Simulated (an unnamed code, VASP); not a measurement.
**Li2SnHgTe4 in VASP and in the unnamed code**

INCAR

```
SYSTEM = Li2SnHgTe4
PREC = Accurate
ENCUT = 520
EDIFF = 1E-7
ISMEAR = 0
SIGMA = 0.01
LREAL = .FALSE.
LASPH = .TRUE.
NELM = 100
ALGO = Normal
ISIF = 2
LWAVE = .FALSE.
LCHARG = .FALSE.
GGA = PE
NBANDS = 38
```

KPOINTS

```
regular mesh
0
G
  4 4 4
  0 0 0
```

The input POSCAR:

```
Li2SnHgTe4
1.0
   -3.2907321885      3.2907321885      6.4826339345
    3.2907321885     -3.2907321885      6.4826339345
    3.2907321885      3.2907321885     -6.4826339345
Li Hg Sn Te
2 1 1 4
Direct
    0.0000000000      0.0000000000      0.0000000000
    0.7500000000      0.2500000000      0.5000000000
    0.2500000000      0.7500000000      0.5000000000
    0.5000000000      0.5000000000      0.0000000000
    0.1179659189      0.6171972841      0.9845146434
    0.3828027159      0.3673173594      0.5007686348
    0.6326826406      0.1334512754      0.0154853566
    0.8665487246      0.8820340811      0.4992313652
```

Input for the unnamed code:

```yaml
crystal:
  lattice:
    - [-3.2907321885, 3.2907321885, 6.4826339345]
    - [3.2907321885, -3.2907321885, 6.4826339345]
    - [3.2907321885, 3.2907321885, -6.4826339345]
  atoms:
    - { symbol: Li, position: [0.0, 0.0, 0.0] }
    - { symbol: Li, position: [0.75, 0.25, 0.5] }
    - { symbol: Hg, position: [0.25, 0.75, 0.5] }
    - { symbol: Sn, position: [0.5, 0.5, 0.0] }
    - { symbol: Te, position: [0.1179659189, 0.6171972841, 0.9845146434] }
    - { symbol: Te, position: [0.3828027159, 0.3673173594, 0.5007686348] }
    - { symbol: Te, position: [0.6326826406, 0.1334512754, 0.0154853566] }
    - { symbol: Te, position: [0.8665487246, 0.8820340811, 0.4992313652] }
kpoints:
  mp_grid: { grid: [4, 4, 4] }
hamiltonian:
  xc: pbe
scf:
  occupations: { method: fixed }
  n_extra_bands: 6
output:
  forces: true
  stress: true
  eigenvalues: true
```

Alike in both runs: task single point; functional PBE; k mesh 4 × 4 × 4; no spin polarisation.

|  | VASP | unnamed code |
| --- | --- | --- |
| version | VASP 6.6.1 | unnamed code |
| potentials or method | VASP PAW PBE potentials, release 64 (Li_sv, Hg, Sn_d, Te) | plane waves, PAW |
| plane-wave cutoff (eV) | 520 | 420 |
| occupations | gaussian, width 0.01 eV | fixed |
| valence electrons in the cell | 56 | 104 |

The unnamed code gave:

```
gap on the k mesh at the Fermi level (eV) : 0.86
rms of the force components (eV/Å)        : 0.050
```

What did VASP give for the same quantities?

gap on the k mesh at the Fermi level (eV): 0.85; rms of the force components (eV/Å): 0.049.

Atom by atom the forces differ by 0.003 eV/Å (rms over components). VASP's potentials hold 56 valence electrons a cell and the unnamed code's 104, so a difference there can come from the potentials and not from the codes.

Spin-orbit coupling is off throughout. Noted on VASP's run: the cutoff is under 1.25 times that of the potentials, so the pressure is a little rough.

How long it took:

|  | VASP | unnamed code |
| --- | --- | --- |
| wall time | not given | 9 s |
| run on | 1 core | 2 threads |
| processor | Intel Xeon Platinum 8488C (Sapphire Rapids) | Arm Neoverse V2 |
| launch command | `mpirun -np 1 vasp_std > vasp.out` | `dft run input.yaml --threads 2 --pin off --max-ram 3686MiB --backend cpu --events-out ev --progress --plain --runs-dir out` |

Each run was timed once on a shared host, so it is rough. A time includes anything else that the run computed. The unnamed code was a development build. These times show the scale of the cost.
